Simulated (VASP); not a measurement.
PbSe, 2 atoms in the cell. The structure is cubic, space group Fm-3m (No. 225). The conventional cell has a = 6.121 Å, b = 6.121 Å, c = 6.121 Å, α = 90.00°, β = 90.00°, γ = 90.00°. Pb (site symmetry m-3m) has 6 Se at 3.06 Å within 4.0 Å. Se (site symmetry m-3m) has 6 Pb at 3.06 Å within 4.0 Å. 

```yaml
Program: VASP 6.6.1
Task: single point
Functional: PBE
Dispersion: D3(BJ)
Potentials_or_basis: VASP PAW PBE potentials, release 64 (Pb_d, Se)
Cutoff: 500 eV
k_mesh: 10 × 10 × 10
Occupations: gaussian, width 0.01 eV
Spin: no spin polarisation
Dipole_correction: no
Further_INCAR_settings: ALGO = Normal; EDIFF = 1e-06; NBANDS = 17
```

Potentials or basis: VASP PAW PBE potentials, release 64 (Pb_d, Se).

Run with:

```console
$ cat potpaw_PBE.64/Pb_d/POTCAR potpaw_PBE.64/Se/POTCAR > POTCAR
$ mpirun -np 1 vasp_std > vasp.out
```

Hardware: 1 thread of Intel(R) Xeon(R) Processor (Emerald Rapids) (shared host).

Question: How long does it take, and how much memory?

Answer: Run time: 33 s on 1 thread of Intel(R) Xeon(R) Processor (Emerald Rapids), on a shared host, peak memory 0.21 GiB. Counts: scf iterations 12, k points 47.
